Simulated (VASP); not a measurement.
A run of VASP 6.6.1:

The input INCAR:

```
SYSTEM = BN
PREC = Accurate
ENCUT = 600
EDIFF = 1E-6
ISMEAR = 0
SIGMA = 0.02
LREAL = .False.
LASPH = .True.
NELM = 120
ALGO = Normal
ISIF = 2
LWAVE = .False.
LCHARG = .False.
GGA = PE
NBANDS = 16
GGA_COMPAT = .False.
```

The input KPOINTS:

```
Automatic mesh
0
Gamma
  9 9 4
  0 0 0
```

The input POSCAR:

```
BN
1.0
    2.5360000000      0.0000000000      0.0000000000
   -1.2680000000      2.1962404240      0.0000000000
    0.0000000000      0.0000000000      4.1990000000
B N
2 2
Direct
    0.6666666667      0.3333333333      0.0000000000
    0.3333333333      0.6666666667      0.5000000000
    0.6666666667      0.3333333333      0.3750000000
    0.3333333333      0.6666666667      0.8750000000
```

Potentials or basis: VASP PAW PBE potentials, release 64 (B, N).

Launch:

```sh
$ cat potpaw_PBE.64/B/POTCAR potpaw_PBE.64/N/POTCAR > POTCAR
$ mpirun -np 1 vasp_std > vasp.out
```

Hardware: 1 thread of Intel Xeon 8481C, with other jobs on the host.

Q: Estimate the wall time of this run.

A: It took 11 s on 1 thread of Intel Xeon 8481C, with other jobs on the host, peak memory 0.14 GiB. Counts: scf iterations 13, k points 36.
